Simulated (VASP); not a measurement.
Input of a VASP 6.6.1 run:

File INCAR:

```
PREC = Accurate
ENCUT = 520
EDIFF = 1E-6
ISMEAR = -1
SIGMA = 0.05
LREAL = False
LASPH = True
NELM = 60
ALGO = Normal
ISIF = 2
LWAVE = False
LCHARG = True
GGA = PE
LELF = True
LVHAR = True
NBANDS = 22
```

KPOINTS

```
regular mesh
0
Gamma
  5 5 5
```

The input POSCAR:

```
BaMg7
1.0
    7.0790440089      0.0000000000      0.0000000000
   -3.5395220044      6.1306319462      0.0000000000
    0.0000000000      0.0000000000      5.4086738643
Ba Mg
1 7
Direct
    0.0000000000      0.0000000000      0.5000000000
    0.6666666667      0.3333333333      0.0000000000
    0.6396500000      0.8198250000      0.0000000000
    0.1801750000      0.8198250000      0.0000000000
    0.1801750000      0.3603500000      0.0000000000
    0.4941580000      0.9883160000      0.5000000000
    0.4941580000      0.5058420000      0.5000000000
    0.0116840000      0.5058420000      0.5000000000
```

Potentials or basis: VASP PAW PBE potentials, release 64 (Ba_sv, Mg).

Launch:

```bash
$ cat potpaw_PBE.64/Ba_sv/POTCAR potpaw_PBE.64/Mg/POTCAR > POTCAR
$ mpirun -np 1 vasp_std > vasp.out
```

(1) Predict the largest force.

(2) Predict the pressure.

(3) Estimate the band gap on the k mesh.

Answers

(1) 0.118 eV/Å.

(2) -1.3 GPa.

(3) zero (bands 12 and 13 overlap by 1.05 eV).

Caveat: spin-orbit coupling is left out, which moves the levels of the heavy elements.

The PBE single point behind this (8 atoms in its input) took 46 s of wall time on one MPI rank of Intel Xeon 6975P-C (Granite Rapids). The host was shared, so the time is rough.
